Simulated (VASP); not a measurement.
# Si (a cell with a defect) in VASP: a series of runs

The runs below take Si (a cell with a defect) through single point, with PBE.

Program: VASP 6.6.1. These are calculated values, not measurements. Logs are shortened: lines on timing, memory, paths and dates and some standing lists are left out, and cuts for length are marked.

## Step 1: The cell of the first run

The cell holds a defect, 17 atoms: a = 7.679 Å, b = 7.679 Å, c = 7.679 Å, α = 60.00°, β = 60.00°, γ = 60.00°.

## Step 2: Single point, PBE

INCAR

```
ALGO = Normal
EDIFF = 1E-6
ENCUT = 400
GGA = PE
GGA_COMPAT = F
ISIF = 2
ISMEAR = 0
LASPH = T
LCHARG = T
LELF = T
LREAL = F
LVHAR = T
LWAVE = F
NBANDS = 48
NELM = 120
PREC = Accurate
SIGMA = 0.05
```

KPOINTS

```
k-points
0
Gamma
  2 2 2
```

POSCAR

```
Si
1.0
    0.0000000000      5.4300000000      5.4300000000
    5.4300000000      0.0000000000      5.4300000000
    5.4300000000      5.4300000000      0.0000000000
Si
17
Direct
   -0.0392344383      0.0041368324      0.0173412523
    0.1239700737      0.1182393186      0.1335986188
    0.0090181400     -0.0262790976      0.5080999079
    0.1240172192      0.1181651013      0.6230864641
    0.0028260589      0.4904354512      0.0036971455
    0.1075926335      0.6296828729      0.1309095764
    0.0027961326      0.4904116022      0.5020915285
    0.1331564457      0.6011151934      0.6323969613
    0.5175679558      0.0038569061      0.0171241252
    0.6021013812      0.1942575506      0.1008034070
    0.5181844383      0.0042024862      0.4594999079
    0.6345546961      0.1181064457      0.6231088398
    0.4749085635      0.5757256906     -0.0258593923
    0.6316381215      0.6294981584      0.1309405157
    0.5045240331      0.4903558932      0.5021048803
    0.6315769797      0.6297716390      0.6068755064
    0.3368055249      0.9902453039      0.8356620626
```

Potentials or basis: VASP PAW PBE potentials, release 64 (Si).

Run with:

```
$ cat potpaw_PBE.64/Si/POTCAR > POTCAR
$ mpirun -np 1 vasp_std > vasp.out
```

OUTCAR:

```text
EDIFF = 1E-6
   ENCUT = 400
   GGA = PE
   ISIF = 2
   ISMEAR = 0
   LASPH = T
   LREAL = F
   NELM = 120
   PREC = Accurate

 ion  position               nearest neighbor table
   1  0.961  0.004  0.017-  10 2.30   6 2.35  17 2.47   2 2.48   4 2.48
   2  0.124  0.118  0.134-   5 2.33   3 2.35  17 2.40   9 2.48   1 2.48
   3  0.009  0.974  0.508-   8 2.34   4 2.35  12 2.35   2 2.35
   4  0.124  0.118  0.623-   7 2.33   3 2.35  17 2.40  11 2.48   1 2.48
   5  0.003  0.490  0.004-   8 2.33  14 2.33   6 2.33   2 2.33
   6  0.108  0.630  0.131-   7 2.33   5 2.33  13 2.35   1 2.35
   7  0.003  0.490  0.502-   8 2.33   6 2.33  16 2.33   4 2.33
   8  0.133  0.601  0.632-   5 2.33  15 2.33   7 2.33   3 2.34
   9  0.518  0.004  0.017-  10 2.30  14 2.35  17 2.47   2 2.48  12 2.48
  10  0.602  0.194  0.101-   1 2.30   9 2.30  11 2.30  13 2.39
  11  0.518  0.004  0.459-  10 2.30  16 2.35  17 2.47  12 2.48   4 2.48
  12  0.635  0.118  0.623-  15 2.33   3 2.35  17 2.40  11 2.48   9 2.48
  13  0.475  0.576  0.974-  16 2.35   6 2.35  14 2.35  10 2.39  17 2.60
  14  0.632  0.629  0.131-  15 2.33   5 2.33  13 2.35   9 2.35
  15  0.505  0.490  0.502-   8 2.33  14 2.33  16 2.33  12 2.33
  16  0.632  0.630  0.607-   7 2.33  15 2.33  13 2.35  11 2.35
  17  0.337  0.990  0.836-   4 2.40  12 2.40   2 2.40   9 2.47   1 2.47  11 2.47  13 2.60

  LATTYP: Found a face centered cubic cell.
 ALAT       =    10.8600000000

  Lattice vectors:

 A1 = (   0.0000000000,   5.4300000000,   5.4300000000)
 A2 = (   5.4300000000,   0.0000000000,   5.4300000000)
 A3 = (   5.4300000000,   5.4300000000,   0.0000000000)

Analysis of symmetry for initial positions (statically):
=====================================================================
 Subroutine PRICEL returns:
 Original cell was already a primitive cell.

 Routine SETGRP: Setting up the symmetry group for a
 face centered cubic supercell.

 Subroutine GETGRP returns: Found  1 space group operations
 (whereof  1 operations were pure point group operations)
 out of a pool of 48 trial point group operations.

The static configuration has the point symmetry C_1 .

Analysis of symmetry for dynamics (positions and initial velocities):
=====================================================================
 Subroutine PRICEL returns:
 Original cell was already a primitive cell.

 Routine SETGRP: Setting up the symmetry group for a
 face centered cubic supercell.

 Subroutine GETGRP returns: Found  1 space group operations
 (whereof  1 operations were pure point group operations)
 out of a pool of 48 trial point group operations.

The dynamic configuration has the point symmetry C_1 .

 Subroutine INISYM returns: Found  1 space group operations
 (whereof  1 operations are pure point group operations),
 and found     1 'primitive' translations

----------------------------------------------------------------------------------------

                                     Primitive cell

  volume of cell :     320.2060

  direct lattice vectors                    reciprocal lattice vectors
     0.000000000  5.430000000  5.430000000    -0.092081031  0.092081031  0.092081031
     5.430000000  0.000000000  5.430000000     0.092081031 -0.092081031  0.092081031
     5.430000000  5.430000000  0.000000000     0.092081031  0.092081031 -0.092081031

  length of vectors
     7.679179644  7.679179644  7.679179644     0.159489025  0.159489025  0.159489025

  position of ions in fractional coordinates (direct lattice)
     0.960765562  0.004136832  0.017341252
     0.123970074  0.118239319  0.133598619
     0.009018140  0.973720902  0.508099908
     0.124017219  0.118165101  0.623086464
     0.002826059  0.490435451  0.003697145
     0.107592633  0.629682873  0.130909576
[... 9 lines left out ...]
     0.631576980  0.629771639  0.606875506
     0.336805525  0.990245304  0.835662063

  ion indices of the primitive-cell ions
   primitive index   ion index
                 1           1
                 2           2
                 3           3
                 4           4
                 5           5
                 6           6
[... 9 lines left out ...]
                16          16
                17          17

----------------------------------------------------------------------------------------

 KPOINTS: k-points

Automatic generation of k-mesh.
 Grid dimensions read from file:
 generate k-points for:    2    2    2

 Generating k-lattice:

  Cartesian coordinates                     Fractional coordinates (reciprocal lattice)
    -0.046040516  0.046040516  0.046040516     0.500000000  0.000000000  0.000000000
     0.046040516 -0.046040516  0.046040516     0.000000000  0.500000000  0.000000000
     0.046040516  0.046040516 -0.046040516     0.000000000  0.000000000  0.500000000

  Length of vectors
     0.079744512  0.079744512  0.079744512

  Shift w.r.t. Gamma in fractional coordinates (k-lattice)
     0.000000000  0.000000000  0.000000000

 Subroutine IBZKPT returns following result:
 ===========================================

 Found      8 irreducible k-points:

 Following reciprocal coordinates:
            Coordinates               Weight
  0.000000  0.000000  0.000000      1.000000
  0.500000  0.000000  0.000000      1.000000
  0.000000  0.500000  0.000000      1.000000
  0.000000  0.000000  0.500000      1.000000
  0.500000  0.500000  0.500000      1.000000
  0.500000  0.500000  0.000000      1.000000
  0.000000  0.500000  0.500000      1.000000
  0.500000  0.000000  0.500000      1.000000
   k-points           NKPTS =      8   k-points in BZ     NKDIM =      8   number of bands    NBANDS=     48
   number of dos      NEDOS =    301   number of ions     NIONS =     17
   total plane-waves  NPLWV = 125000
   dimension x,y,z NGX =    50 NGY =   50 NGZ =   50
   dimension x,y,z NGXF=   100 NGYF=  100 NGZF=  100
   ions per type =              17
   NGX,Y,Z   is equivalent  to a cutoff of  10.82, 10.82, 10.82 a.u.
   NGXF,Y,Z  is equivalent  to a cutoff of  21.65, 21.65, 21.65 a.u.
 SYSTEM =  unknown system
   PREC   = accura    normal or accurate (medium, high low for compatibility)
   ISTART =      0    job   : 0-new  1-cont  2-samecut
   ICHARG =      2    charge: 1-file 2-atom 10-const
   ISPIN  =      1    spin polarized calculation?
   LNONCOLLINEAR =      F non collinear calculations
   LSORBIT =      F    spin-orbit coupling
   LASPH  =      T    aspherical Exc in radial PAW
   ENCUT  =  400.0 eV  29.40 Ry    5.42 a.u.  12.52 12.52 12.52*2*pi/ulx,y,z
   NELM   =    120;   NELMIN=  2; NELMDL= -5     # of ELM steps
   EDIFF  = 0.1E-05   stopping-criterion for ELM
   LREAL  =      F    real-space projection
   EDIFFG = 0.1E-04   stopping-criterion for IOM
   NSW    =      0    number of steps for IOM
   IBRION =     -1    ionic relax: 0-MD 1-quasi-New 2-CG
   NFREE  =      0    steps in history (QN), initial steepest desc. (CG)
   ISIF   =      2    stress and relaxation
   ISYM   =      2    0-nonsym 1-usesym 2-fastsym
   POTIM  = 0.5000    time-step for ionic-motion
   TEBEG  =    0.0;   TEEND  =   0.0 temperature during run
   PSTRESS=    0.0 pullay stress
   NELECT =      68.0000    total number of electrons
   NUPDOWN=      -1.0000    fix difference up-down
   EMIN   =  10.00;   EMAX   =-10.00  energy-range for DOS
   EFERMI =   0.00;   METHOD = LEGACY
   ISMEAR =     0;   SIGMA  =   0.05  broadening in eV -4-tet -1-fermi 0-gaus
   EFERMI_NEDOS =   21; number of points for ismear=-14 and -15
   IALGO  =     38    algorithm
   IMIX   =      4    mixing-type and parameters
     AMIX     =   0.40;   BMIX     =  1.00
     AMIX_MAG =   1.60;   BMIX_MAG =  1.00
  volume/ion in A,a.u.               =      18.84       127.11
  Fermi-wavevector in a.u.,A,eV,Ry     =   0.976715  1.845724 12.979587  0.953973
  Thomas-Fermi vector in A             =   2.107356
   LORBIT       =      0    0 simple, 1 ext, 2 COOP (PROOUT), +10 PAW based schemes
   GGA     = PE    functional components
   LHFCALC =     F    Hartree Fock is set to
   AEXX    =    0.0000 exact exchange contribution
   IVDW    =     0    specifies the selected vdW correction
   LEPSILON=     F    determine dielectric tensor
   LRPA    =     F    only Hartree local field effects (RPA)
 non-spin polarized calculation
 Gauss-broadening in eV      SIGMA  =   0.05
  energy-cutoff  :      400.00
  volume of cell :      320.21
 maximum number of plane-waves:      5817
   NGX = 25   NGY = 25   NGZ = 25

 number of electron      68.0000000 magnetization

 Free energy of the ion-electron system (eV)
  ---------------------------------------------------
  ext. energy  EPLUGINS =         0.00000000
  ---------------------------------------------------
  free energy    TOTEN  =       -87.70755852 eV

  energy without entropy =      -87.69579109  energy(sigma->0) =      -87.70167481

 E-fermi :   6.7864     XC(G=0):  -9.6956

 val. band max:        6.7314156742   @ k =   0.0000   0.0000   0.0000
 cond. band min:       6.7976640872   @ k =   0.0000   0.5000   0.5000
 fundamental gap:      0.0662484130
 Fermi energy:         6.7863985879

 k-point     1 :       0.0000    0.0000    0.0000
  band No.  band energies     occupation
      1      -6.2333      2.00000
      2      -3.8659      2.00000
      3      -3.5911      2.00000
      4      -3.5899      2.00000
      5      -3.4062      2.00000
      6      -2.7387      2.00000
[... 38 lines left out ...]
     45       8.4298      0.00000
     46       8.8837      0.00000

 k-point     2 :       0.5000    0.0000    0.0000
  band No.  band energies     occupation
      1      -5.7693      2.00000
      2      -4.9883      2.00000
      3      -3.6180      2.00000
      4      -3.3837      2.00000
      5      -3.2021      2.00000
      6      -3.0153      2.00000
[... 286 lines left out ...]
 k-point     8 :       0.5000    0.0000    0.5000
  band No.  band energies     occupation
      1      -5.6375      2.00000
      2      -4.7093      2.00000
      3      -4.0443      2.00000
      4      -3.8430      2.00000
      5      -3.7974      2.00000
      6      -3.6420      2.00000
[... 38 lines left out ...]
     45      10.2950      0.00000
     46      10.4015      0.00000
 [bands above 46 left out]

------------------------ aborting loop because EDIFF is reached ----------------------------------------

  FORCE on cell =-STRESS in cart. coord.  units (eV):
  Direction    XX          YY          ZZ          XY          YZ          ZX
  --------------------------------------------------------------------------------------
  -------------------------------------------------------------------------------------
  Total        8.6955934      8.7405371      8.7176462      0.9994553      1.0169629     -0.9845466
  in kB       43.5091222     43.7340017     43.6194652      5.0008577      5.0884584     -4.9262608
  external PRESSURE =      43.6208630 kB  Pullay stress =       0.0000000 kB

 VOLUME and BASIS-vectors are now :
 -----------------------------------------------------------------------------
  energy-cutoff  :      400.00
  volume of cell :      320.21
      direct lattice vectors                 reciprocal lattice vectors
     0.000000000  5.430000000  5.430000000    -0.092081031  0.092081031  0.092081031
     5.430000000  0.000000000  5.430000000     0.092081031 -0.092081031  0.092081031
     5.430000000  5.430000000  0.000000000     0.092081031  0.092081031 -0.092081031

 POSITION                                       TOTAL-FORCE (eV/Angst)
 -----------------------------------------------------------------------------------
      0.11663      5.31112      5.23942        -0.010771     -0.000260     -0.006720
      1.36748      1.39860      1.31520        -0.001944      0.001835     -0.003793
      8.04629      2.80795      5.33627        -0.003808      0.003143     -0.003491
      4.02500      4.05677      1.31505         0.002050      0.004706      0.000555
      2.68314      0.03542      2.67841         0.008891     -0.002148      0.005777
      4.13002      1.29507      4.00341        -0.000427      0.000904      0.012675
[... 9 lines left out ...]
      6.71499      6.72480      6.84912         0.004310     -0.001741      0.002014
      9.91468      6.36650      7.20589        -0.007017      0.001276     -0.004178
 -----------------------------------------------------------------------------------
    total drift:                                0.000122     -0.000102      0.000101

  FREE ENERGIE OF THE ION-ELECTRON SYSTEM (eV)
  ---------------------------------------------------
  free  energy   TOTEN  =       -87.7075585217 eV

  energy  without entropy=      -87.6957910927  energy(sigma->0) =      -87.70167481
```

Wall time 1.9 min (1 thread of Intel Xeon 8481C, shared host); peak memory 0.34 GiB.

Results:

| Quantity | Value |
| --- | --- |
| Free energy | -87.7076 eV |
| Pressure | 4.4 GPa |
| Largest force | 0.016 eV/Å |
| Band gap on the k mesh | zero (bands 34 and 35 overlap by 0.08 eV) |

Forces on the atoms (eV/Å):
```
Si  -0.011  0.000 -0.007
Si  -0.002  0.002 -0.004
Si  -0.004  0.003 -0.003
Si   0.002  0.005  0.001
Si   0.009 -0.002  0.006
Si   0.000  0.001  0.013
Si   0.005 -0.004  0.003
Si  -0.008 -0.001 -0.001
Si   0.000  0.011  0.007
Si   0.010 -0.007  0.007
Si  -0.001  0.007 -0.011
Si   0.001 -0.001 -0.004
Si  -0.001  0.004 -0.004
Si  -0.005 -0.015 -0.005
Si   0.007 -0.001  0.004
Si   0.004 -0.002  0.002
Si  -0.007  0.001 -0.004
```

Stress tensor (GPa, compression positive):
```
 4.35  0.50 -0.49
 0.50  4.37  0.51
-0.49  0.51  4.36
```

Levels at points of the mesh, in eV from the Fermi level:
```csv
k point,band 31,band 32,band 33,band 34,band 35,band 36,band 37,band 38
"(0.00, 0.00, 0.00)",-1.14,-0.71,-0.71,-0.50,-0.06,-0.05,0.26,0.26
"(0.50, 0.00, 0.00)",-1.39,-1.36,-0.88,-0.17,0.19,0.70,0.92,1.05
"(0.00, 0.50, 0.00)",-1.38,-1.31,-1.31,-0.27,0.37,0.38,1.19,1.19
"(0.00, 0.00, 0.50)",-1.39,-1.36,-0.88,-0.16,0.19,0.70,0.92,1.05
"(0.50, 0.50, 0.50)",-1.39,-1.36,-0.88,-0.17,0.19,0.70,0.92,1.05
"(0.50, 0.50, 0.00)",-1.90,-1.72,-0.78,0.01,0.38,1.29,1.46,1.56
"(0.00, 0.50, 0.50)",-1.90,-1.72,-0.78,0.01,0.38,1.29,1.46,1.57
"(0.50, 0.00, 0.50)",-1.90,-1.72,-0.79,0.01,0.38,1.29,1.46,1.57
```

Caveat: the k points lie up to 0.50 Å⁻¹ apart.

(Continued in part 2 of 2.)

The gap in the log of VASP goes by the Fermi energy; the results here count the filled bands.